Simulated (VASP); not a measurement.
NbSe2I:

```
Nb Se I
1.0
     5.44124    0.00000    0.00000
    -2.72062    4.71225    0.00000
     0.00000    0.00000    5.03171
Nb Se I
1 2 1
Direct
  0.00000 0.00000 0.50000
  0.33333 0.66667 0.00000
  0.66667 0.33333 0.00000
  0.00000 0.00000 0.00000
```

The cell was generated, and may not be a known phase.

- Program: VASP 6.6.1
- Task: relaxation of cell and atoms
- Functional: PBE
- Potentials or basis: VASP PAW PBE potentials, release 64 (Nb_sv, Se, I)
- Cutoff: 500 eV
- k mesh: 3 × 3 × 3
- Occupations: gaussian, width 0.15 eV
- Spin: no spin polarisation

At the start: pressure 1.3 GPa; volume 32.25 Å³/atom.

Q: Where does the relaxation end?

A: Over 3 steps the energy falls by 5.9 meV/atom and the volume is 32.87 Å³/atom (+1.9 %); space group P6/mmm (No. 191, to 0.1 Å) before and after.

Step by step:
| step | energy change (eV) | largest force (eV/Å) | pressure (GPa) | volume (Å³) |
| --- | --- | --- | --- | --- |
| 1 | 0.0000 | 0.0000 | 1.34 | 129.02 |
| 2 | -0.0007 | 0.0000 | -1.13 | 134.06 |
| 3 | -0.0235 | 0.0000 | 0.01 | 131.48 |

Final structure:
```yaml
crystal:
  lattice:
    - [5.44704, 0.00000, 0.00000]
    - [-2.72352, 4.71728, 0.00000]
    - [0.00000, 0.00000, 5.11705]
  atoms:
    - { symbol: Nb, position: [0.00000, 0.00000, 0.50000] }
    - { symbol: Se, position: [0.33333, 0.66667, 0.00000] }
    - { symbol: Se, position: [0.66667, 0.33333, 0.00000] }
    - { symbol: I, position: [0.00000, 0.00000, 0.00000] }
```

Caveat: the k points lie up to 0.44 Å⁻¹ apart in the final cell, too coarse for converged energies and pressures of a metal.

Timing: the PBE cell relaxation behind this (4 atoms in its input) took 75 s of wall time on one MPI rank of Intel Xeon 8481C. Launch command: `mpirun -np 1 vasp_std > vasp.out`. The host was shared, so the time is rough.
